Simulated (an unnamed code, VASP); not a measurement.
# Sn3Se: VASP beside the unnamed code

```
CELL_PARAMETERS angstrom
0.00000 3.75591 3.75591
3.72795 0.02796 3.72795
3.72795 3.72795 0.02796
ATOMIC_POSITIONS crystal
Sn 0.25000 0.25000 0.25000
Sn 0.75000 0.75000 0.75000
Sn 0.50000 0.50000 0.50000
Se 0.00000 0.00000 0.00000
```

Change from the starting cell: strain +0.0150 x Voigt [0, 0, 0, 1, 0, 0], atoms carried along.

Alike in both runs: task single point; functional PBE; k mesh 12 × 12 × 12; occupations gaussian, width 0.15 eV; no spin polarisation.

|  | VASP | unnamed code |
| --- | --- | --- |
| version | VASP 6.6.1 | unnamed code |
| potentials or method | VASP PAW PBE potentials, release 64 (Sn_d, Se) | scalar-relativistic, plane waves, PAW |
| plane-wave cutoff (eV) | 520 | 420 |
| valence electrons in the cell | 48 | 58 |

The unnamed code gave:

- gap on the k mesh at the Fermi level (eV): none
- pressure (GPa): 0.1
- traceless stress, the component that is largest in VASP (GPa): -0.15
- rms of the force components (eV/Å): 0.014

**Question.** What did VASP give for the same quantities?

**Answer.** gap on the k mesh at the Fermi level (eV): none; pressure (GPa): 0.1; traceless stress, the component that is largest in VASP (GPa): -0.16; rms of the force components (eV/Å): 0.014.

Atom by atom the forces differ by 0.000 eV/Å (rms over components). A gap of «none» marks a metal or a gap that the smearing closes. VASP's potentials hold 48 valence electrons a cell and the unnamed code's 58, so a difference there can come from the potentials and not from the codes.

How long it took:

- unnamed code: 72 s of wall time on 1 thread of an Intel Xeon at 2.7 GHz, started by `dft run input.yaml --threads 1 --pin off --max-ram 2560MiB --backend cpu --events-out ev --progress --plain --runs-dir out`.

Each run was timed once on a host shared with other jobs, which can slow it. A run may also have computed things that aren't shown. The unnamed code was a development build. These times show the scale of the cost.
